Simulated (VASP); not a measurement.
# ScBPt3 (R-3m) in VASP: notebook

The runs below take ScBPt3 through single point, with PBE.

All numbers are computed with VASP 6.6.1; they aren't measurements. Logs are shortened: lines on timing, memory, paths and dates and some standing lists are left out, and cuts for length are marked.

## 1. The cell of the first run

The structure is trigonal, space group R-3m (No. 166). Conventional cell: a = 5.366 Å, b = 5.366 Å, c = 9.266 Å, α = 90.00°, β = 90.00°, γ = 120.00°. Sc (site symmetry -3m) has 12 Pt at 2.68 to 3.46 Å and 6 B at 3.46 Å within 3.5 Å. B (site symmetry -3m) has 6 Pt at 2.19 Å within 2.9 Å. Within 2.9 Å of Pt (site symmetry 2/m) lie 2 B at 2.19 Å and 4 Pt at 2.68 Å and 2 Sc at 2.68 Å.

## 2. Single point, PBE

Contents of INCAR:

```
SYSTEM = ScBPt3
ALGO     = Fast           ! electronic algorithm
EDIFF    = 1E-6           ! SCF threshold, eV
ENCUT    = 520            ! plane-wave cutoff, eV
GGA      = PE             ! functional
ISIF     = 2              ! what is computed and relaxed
ISMEAR   = 0              ! smearing method
LASPH    = .True.         ! aspherical terms in the spheres
LCHARG   = .False.        ! write CHGCAR
LREAL    = .False.        ! projectors in reciprocal space
LWAVE    = .False.        ! write WAVECAR
NBANDS   = 30             ! bands
NELM     = 80             ! most SCF steps
PREC     = Accurate       ! precision mode
SIGMA    = 0.15           ! smearing width, eV
```

Contents of KPOINTS:

```
k-points
0
Gamma
  12 12 12
  0 0 0
```

Contents of POSCAR:

```
ScBPt3
1.0
    4.3126635913      0.5185313995      0.5185313995
    0.5185313995      4.3126635913      0.5185313995
    0.5185313995      0.5185313995      4.3126635913
Sc B Pt
1 1 3
Direct
    0.0000000000      0.0000000000      0.0000000000
    0.5000000000      0.5000000000      0.5000000000
    0.0000000000      0.5000000000      0.5000000000
    0.5000000000      0.5000000000      0.0000000000
    0.5000000000      0.0000000000      0.5000000000
```

Potentials or basis: VASP PAW PBE potentials, release 64 (Sc_sv, B, Pt).

Launch:

```
cat potpaw_PBE.64/Sc_sv/POTCAR potpaw_PBE.64/B/POTCAR potpaw_PBE.64/Pt/POTCAR > POTCAR
mpirun -np 1 vasp_std > vasp.out
```

OUTCAR:

```text
SYSTEM = ScBPt3
   EDIFF = 1E-6
   ENCUT = 520
   GGA = PE
   ISIF = 2
   ISMEAR = 0
   LASPH = .True.
   LREAL = .False.
   NELM = 80
   PREC = Accurate

 ion  position               nearest neighbor table
   1  0.000  0.000  0.000-   3 2.68   5 2.68   3 2.68   4 2.68   4 2.68   5 2.68   3 3.46   3 3.46
                             4 3.46   5 3.46   5 3.46   4 3.46
   2  0.500  0.500  0.500-   3 2.19   4 2.19   5 2.19   4 2.19   5 2.19   3 2.19
   3  0.000  0.500  0.500-   2 2.19   2 2.19   4 2.68   1 2.68   5 2.68   1 2.68   4 2.68   5 2.68
                             1 3.46   4 3.46   5 3.46   1 3.46   4 3.46   5 3.46
   4  0.500  0.500  0.000-   2 2.19   2 2.19   3 2.68   5 2.68   1 2.68   5 2.68   1 2.68   3 2.68
                             3 3.46   5 3.46   5 3.46   1 3.46   3 3.46   1 3.46
   5  0.500  0.000  0.500-   2 2.19   2 2.19   4 2.68   1 2.68   3 2.68   4 2.68   1 2.68   3 2.68
                             3 3.46   4 3.46   4 3.46   1 3.46   1 3.46   3 3.46

  LATTYP: Found a trigonal (rhomboedric) cell.
 ALAT       =     4.3745647642
 COS(alpha) =     0.2477620922

  Lattice vectors:

 A1 = (   4.3126635913,   0.5185313995,   0.5185313995)
 A2 = (   0.5185313995,   4.3126635913,   0.5185313995)
 A3 = (   0.5185313995,   0.5185313995,   4.3126635913)

Analysis of symmetry for initial positions (statically):
=====================================================================
 Subroutine PRICEL returns:
 Original cell was already a primitive cell.

 Routine SETGRP: Setting up the symmetry group for a
 trigonal (rhombohedral) supercell.

 Subroutine GETGRP returns: Found 12 space group operations
 (whereof 12 operations were pure point group operations)
 out of a pool of 12 trial point group operations.

The static configuration has the point symmetry D_3d.

Analysis of symmetry for dynamics (positions and initial velocities):
=====================================================================
 Subroutine PRICEL returns:
 Original cell was already a primitive cell.

 Routine SETGRP: Setting up the symmetry group for a
 trigonal (rhombohedral) supercell.

 Subroutine GETGRP returns: Found 12 space group operations
 (whereof 12 operations were pure point group operations)
 out of a pool of 12 trial point group operations.

The dynamic configuration has the point symmetry D_3d.

 Subroutine INISYM returns: Found 12 space group operations
 (whereof 12 operations are pure point group operations),
 and found     1 'primitive' translations

----------------------------------------------------------------------------------------

                                     Primitive cell

  volume of cell :      77.0117

  direct lattice vectors                    reciprocal lattice vectors
     4.312663591  0.518531400  0.518531400     0.238018403 -0.025546478 -0.025546478
     0.518531400  4.312663591  0.518531400    -0.025546478  0.238018403 -0.025546478
     0.518531400  0.518531400  4.312663591    -0.025546478 -0.025546478  0.238018403

  length of vectors
     4.374564764  4.374564764  4.374564764     0.240744689  0.240744689  0.240744689

  position of ions in fractional coordinates (direct lattice)
     0.000000000  0.000000000  0.000000000
     0.500000000  0.500000000  0.500000000
     0.000000000  0.500000000  0.500000000
     0.500000000  0.500000000  0.000000000
     0.500000000  0.000000000  0.500000000

  ion indices of the primitive-cell ions
   primitive index   ion index
                 1           1
                 2           2
                 3           3
                 4           4
                 5           5

----------------------------------------------------------------------------------------

 KPOINTS: k-points

Automatic generation of k-mesh.
 Grid dimensions read from file:
 generate k-points for:   12   12   12

 Generating k-lattice:

  Cartesian coordinates                     Fractional coordinates (reciprocal lattice)
     0.019834867 -0.002128873 -0.002128873     0.083333333  0.000000000  0.000000000
    -0.002128873  0.019834867 -0.002128873     0.000000000  0.083333333  0.000000000
    -0.002128873 -0.002128873  0.019834867     0.000000000  0.000000000  0.083333333

  Length of vectors
     0.020062057  0.020062057  0.020062057

  Shift w.r.t. Gamma in fractional coordinates (k-lattice)
     0.000000000  0.000000000  0.000000000

 Subroutine IBZKPT returns following result:
 ===========================================

 Found    189 irreducible k-points:

 Following reciprocal coordinates:
            Coordinates               Weight
  0.000000  0.000000  0.000000      1.000000
  0.083333  0.000000  0.000000      6.000000
  0.166667 -0.000000 -0.000000      6.000000
  0.250000 -0.000000 -0.000000      6.000000
  0.333333 -0.000000 -0.000000      6.000000
  0.416667 -0.000000 -0.000000      6.000000
[... 16 lines left out ...]
  0.500000  0.166667 -0.000000     12.000000
 -0.416667  0.166667 -0.000000     12.000000
 [... further k-points ...]
   k-points           NKPTS =    189   k-points in BZ     NKDIM =    189   number of bands    NBANDS=     30
   number of dos      NEDOS =    301   number of ions     NIONS =      5
   total plane-waves  NPLWV =  46656
   dimension x,y,z NGX =    36 NGY =   36 NGZ =   36
   dimension x,y,z NGXF=    72 NGYF=   72 NGZF=   72
   ions per type =               1   1   3
   NGX,Y,Z   is equivalent  to a cutoff of  13.68, 13.68, 13.68 a.u.
   NGXF,Y,Z  is equivalent  to a cutoff of  27.36, 27.36, 27.36 a.u.
 SYSTEM =  ScBPt3
   PREC   = accura    normal or accurate (medium, high low for compatibility)
   ISTART =      0    job   : 0-new  1-cont  2-samecut
   ICHARG =      2    charge: 1-file 2-atom 10-const
   ISPIN  =      1    spin polarized calculation?
   LNONCOLLINEAR =      F non collinear calculations
   LSORBIT =      F    spin-orbit coupling
   LASPH  =      T    aspherical Exc in radial PAW
   ENCUT  =  520.0 eV  38.22 Ry    6.18 a.u.   8.13  8.13  8.13*2*pi/ulx,y,z
   NELM   =     80;   NELMIN=  2; NELMDL= -5     # of ELM steps
   EDIFF  = 0.1E-05   stopping-criterion for ELM
   LREAL  =      F    real-space projection
   EDIFFG = 0.1E-04   stopping-criterion for IOM
   NSW    =      0    number of steps for IOM
   IBRION =     -1    ionic relax: 0-MD 1-quasi-New 2-CG
   NFREE  =      0    steps in history (QN), initial steepest desc. (CG)
   ISIF   =      2    stress and relaxation
   ISYM   =      2    0-nonsym 1-usesym 2-fastsym
   POTIM  = 0.5000    time-step for ionic-motion
   TEBEG  =    0.0;   TEEND  =   0.0 temperature during run
   PSTRESS=    0.0 pullay stress
   NELECT =      44.0000    total number of electrons
   NUPDOWN=      -1.0000    fix difference up-down
   EMIN   =  10.00;   EMAX   =-10.00  energy-range for DOS
   EFERMI =   0.00;   METHOD = LEGACY
   ISMEAR =     0;   SIGMA  =   0.15  broadening in eV -4-tet -1-fermi 0-gaus
   EFERMI_NEDOS =   21; number of points for ismear=-14 and -15
   IALGO  =     68    algorithm
   IMIX   =      4    mixing-type and parameters
     AMIX     =   0.40;   BMIX     =  1.00
     AMIX_MAG =   1.60;   BMIX_MAG =  1.00
  volume/ion in A,a.u.               =      15.40       103.94
  Fermi-wavevector in a.u.,A,eV,Ry     =   1.358439  2.567078 25.107610  1.845357
  Thomas-Fermi vector in A             =   2.485272
   LORBIT       =      0    0 simple, 1 ext, 2 COOP (PROOUT), +10 PAW based schemes
   GGA     = PE    functional components
   LHFCALC =     F    Hartree Fock is set to
   AEXX    =    0.0000 exact exchange contribution
   IVDW    =     0    specifies the selected vdW correction
   LEPSILON=     F    determine dielectric tensor
   LRPA    =     F    only Hartree local field effects (RPA)
 non-spin polarized calculation
 RMM-DIIS sequential band-by-band and
 Gauss-broadening in eV      SIGMA  =   0.15
  energy-cutoff  :      520.00
  volume of cell :       77.01
 maximum number of plane-waves:      2094
 NGX is ok and might be reduce to    36

 number of electron      43.9999995 magnetization

 Free energy of the ion-electron system (eV)
  ---------------------------------------------------
  ext. energy  EPLUGINS =         0.00000000
  ---------------------------------------------------
  free energy    TOTEN  =       -34.18913460 eV

  energy without entropy =      -34.17278675  energy(sigma->0) =      -34.18096067

 E-fermi :   8.6146     XC(G=0): -12.1018

 val. band max:        8.6111044202   @ k =   0.4167   0.2500   0.1667
 cond. band min:       8.6153798949   @ k =   0.5000   0.5000   0.1667
 fundamental gap:      0.0042754747
 Fermi energy:         8.6145673960

 k-point     1 :       0.0000    0.0000    0.0000
  band No.  band energies     occupation
      1     -41.4719      2.00000
      2     -20.1465      2.00000
      3     -20.0817      2.00000
      4     -20.0817      2.00000
      5      -3.0731      2.00000
      6       1.5546      2.00000
[... 22 lines left out ...]
     29      12.3319      0.00000
     30      13.8255      0.00000

 k-point     2 :       0.0833    0.0000    0.0000
  band No.  band energies     occupation
      1     -41.4717      2.00000
      2     -20.1468      2.00000
      3     -20.0841      2.00000
      4     -20.0824      2.00000
      5      -3.0139      2.00000
      6       1.6116      2.00000
[... 22 lines left out ...]
     29      12.5367      0.00000
     30      13.6254      0.00000

 k-point     3 :       0.1667   -0.0000   -0.0000
  band No.  band energies     occupation
      1     -41.4712      2.00000
      2     -20.1478      2.00000
      3     -20.0909      2.00000
      4     -20.0843      2.00000
      5      -2.8423      2.00000
      6       1.7757      2.00000
[... 682 lines left out ...]
     29      12.3998      0.00000
     30      13.6380      0.00000

 k-point    24 :      -0.4167    0.1667   -0.0000
  band No.  band energies     occupation
      1     -41.4691      2.00000
      2     -20.1528      2.00000
      3     -20.1159      2.00000
      4     -20.0976      2.00000
      5      -1.7001      2.00000
      6       1.6929      2.00000
[... 22 lines left out ...]
     29      12.4358      0.00000
     30      13.8464      0.00000

 [... further k-points ...]

------------------------ aborting loop because EDIFF is reached ----------------------------------------

  FORCE on cell =-STRESS in cart. coord.  units (eV):
  Direction    XX          YY          ZZ          XY          YZ          ZX
  --------------------------------------------------------------------------------------
  -------------------------------------------------------------------------------------
  Total        4.6084662      4.6084662      4.6084662     -3.7853513     -3.7853513     -3.7853513
  in kB       95.8761319     95.8761319     95.8761319    -78.7517632    -78.7517632    -78.7517632
  external PRESSURE =      95.8761319 kB  Pullay stress =       0.0000000 kB

 VOLUME and BASIS-vectors are now :
 -----------------------------------------------------------------------------
  energy-cutoff  :      520.00
  volume of cell :       77.01
      direct lattice vectors                 reciprocal lattice vectors
     4.312663591  0.518531400  0.518531400     0.238018403 -0.025546478 -0.025546478
     0.518531400  4.312663591  0.518531400    -0.025546478  0.238018403 -0.025546478
     0.518531400  0.518531400  4.312663591    -0.025546478 -0.025546478  0.238018403

 POSITION                                       TOTAL-FORCE (eV/Angst)
 -----------------------------------------------------------------------------------
      0.00000      0.00000      0.00000        -0.000000      0.000000      0.000000
      2.67486      2.67486      2.67486         0.000000     -0.000000      0.000000
      0.51853      2.41560      2.41560         0.000000     -0.000000     -0.000000
      2.41560      2.41560      0.51853        -0.000000     -0.000000      0.000000
      2.41560      0.51853      2.41560         0.000000      0.000000      0.000000
 -----------------------------------------------------------------------------------
    total drift:                                0.000000      0.000000      0.000000

  FREE ENERGIE OF THE ION-ELECTRON SYSTEM (eV)
  ---------------------------------------------------
  free  energy   TOTEN  =       -34.1891345975 eV

  energy  without entropy=      -34.1727867462  energy(sigma->0) =      -34.18096067
```

Run time: 3.4 min. Hardware: 1 thread of Intel Xeon 6975P-C (Granite Rapids), shared host; peak memory 0.51 GiB.

What came out:

```yaml
Free_energy: -34.1891 eV
Pressure: 9.6 GPa
Band_gap_on_the_k_mesh: zero (bands 22 and 23 overlap by 1.57 eV)
```

Caveat: the cell stands under pressure; spin-orbit coupling is left out, which moves the levels of the heavy elements.

## 3. Single point, PBE

Contents of INCAR:

```
  PREC = Accurate
  ENCUT = 520
  EDIFF = 1E-7
  ISMEAR = 0
  SIGMA = 0.15
  LREAL = False
  LASPH = True
  NELM = 80
  ALGO = Fast
  ISIF = 2
  LWAVE = False
  LCHARG = True
  GGA = PE
  LELF = True
  LVHAR = True
  NBANDS = 30
```

Contents of KPOINTS:

```
Automatic mesh
0
Gamma
  12 12 12
```

Changes to POSCAR since step 2:

```diff
@@ -2,5 +2,5 @@
 1.0
-    4.3126635913      0.5185313995      0.5185313995
-    0.5185313995      4.3126635913      0.5185313995
-    0.5185313995      0.5185313995      4.3126635913
+    4.3717351026     -0.6725746312     -0.6725746312
+   -0.6725746312      4.3717351026     -0.6725746312
+   -0.6725746312     -0.6725746312      4.3717351026
 Sc B Pt
```

Potentials or basis: VASP PAW PBE potentials, release 64 (Sc_sv, B, Pt).

Launch:

```
cat potpaw_PBE.64/Sc_sv/POTCAR potpaw_PBE.64/B/POTCAR potpaw_PBE.64/Pt/POTCAR > POTCAR
mpirun -np 1 vasp_std > vasp.out
```

Run time: 3.9 min. Hardware: 1 thread of Intel Xeon 6975P-C (Granite Rapids), shared host; peak memory 0.52 GiB.

It converged, with:

```yaml
Free_energy: -34.0202 eV
Pressure: 4.9 GPa
Band_gap_on_the_k_mesh: zero (bands 22 and 23 overlap by 2.07 eV)
```

Stress tensor (GPa, compression positive):
```
4.87 2.77 2.77
2.77 4.87 2.77
2.77 2.77 4.87
```

Levels at points of the mesh, in eV from the Fermi level:
```csv
k point,band 19,band 20,band 21,band 22,band 23,band 24,band 25,band 26
"(0.00, 0.00, 0.00)",-1.45,-1.43,-1.43,-1.18,0.75,2.38,2.48,2.48
"(0.50, 0.00, 0.00)",-2.21,-1.54,-1.52,-0.82,0.28,0.83,1.74,2.03
"(0.50, 0.50, 0.00)",-2.44,-2.12,-1.50,-0.10,0.60,0.74,1.63,1.95
"(0.50, 0.50, 0.50)",-1.33,-1.33,-0.97,-0.97,1.48,1.48,2.30,2.57
```

Caveat: the cell stands under pressure; spin-orbit coupling is left out, which moves the levels of the heavy elements.

## 4. Single point, PBE

Contents of INCAR:

```
PREC = Accurate
ENCUT = 520
EDIFF = 1E-6
ISMEAR = 0
SIGMA = 0.15
LREAL = False
LASPH = True
NELM = 60
ALGO = Fast
ISIF = 2
LWAVE = False
LCHARG = False
GGA = PE
NBANDS = 30
```

Contents of KPOINTS:

```
regular mesh
0
Gamma
  12 12 12
```

Changes to POSCAR since step 3:

```diff
@@ -2,5 +2,5 @@
 1.0
-    4.3717351026     -0.6725746312     -0.6725746312
-   -0.6725746312      4.3717351026     -0.6725746312
-   -0.6725746312     -0.6725746312      4.3717351026
+    4.2668049709     -0.2245686827     -0.2245686827
+   -0.2245686827      4.2668049709     -0.2245686827
+   -0.2245686827     -0.2245686827      4.2668049709
 Sc B Pt
```

Launch:

```
cat potpaw_PBE.64/Sc_sv/POTCAR potpaw_PBE.64/B/POTCAR potpaw_PBE.64/Pt/POTCAR > POTCAR
mpirun -np 1 vasp_std > vasp.out
```

Run time: 2.5 min. Hardware: 1 thread of Intel Xeon 6975P-C (Granite Rapids), shared host; peak memory 0.49 GiB.

The run converged. Its results:

- Free energy: -34.5834 eV
- Pressure: 0.3 GPa
- Band gap on the k mesh: zero (bands 22 and 23 overlap by 1.34 eV)

Stress tensor (GPa, compression positive):
```
 0.29 -0.51 -0.51
-0.51  0.29 -0.51
-0.51 -0.51  0.29
```

Levels at points of the mesh, in eV from the Fermi level:
| k point | band 20 | band 21 | band 22 | band 23 | band 24 | band 25 |
| --- | --- | --- | --- | --- | --- | --- |
| (0.00, 0.00, 0.00) | -1.52 | -1.32 | -1.32 | -0.63 | 1.53 | 1.53 |
| (0.50, 0.00, 0.00) | -2.35 | -1.25 | 0.14 | 0.16 | 1.10 | 1.44 |
| (0.50, 0.50, 0.00) | -2.24 | -1.60 | -1.23 | 0.48 | 0.74 | 0.99 |
| (0.50, 0.50, 0.50) | -1.51 | -1.02 | -1.02 | 0.05 | 0.05 | 0.39 |

Caveat: spin-orbit coupling is left out, which moves the levels of the heavy elements.

## 5. Overview

| cell | further INCAR settings | gap on the mesh (eV) | pressure (GPa) |
| --- | --- | --- | --- |
| a = 4.375 Å, angles 75.7°, 5 atoms | ALGO = Fast; EDIFF = 1e-06; NBANDS = 30 | none | 9.6 |
| a = 4.474 Å, angles 105.7°, 5 atoms | ALGO = Fast; EDIFF = 1e-07; NBANDS = 30 | none | 4.9 |
| a = 4.279 Å, angles 95.9°, 5 atoms | ALGO = Fast; EDIFF = 1e-06; NBANDS = 30 | none | 0.3 |

Alike in all rows: task single point; level PBE; potentials or basis VASP PAW PBE potentials, release 64 (Sc_sv, B, Pt); no spin polarisation; k mesh 12 × 12 × 12; cutoff (eV) 520; smearing gaussian 0.15 eV.

Caveats: spin-orbit coupling is left out, which moves the levels of the heavy elements; the cell stands under pressure (at least some runs).

Absolute energies hang on the potentials; compare differences alone.
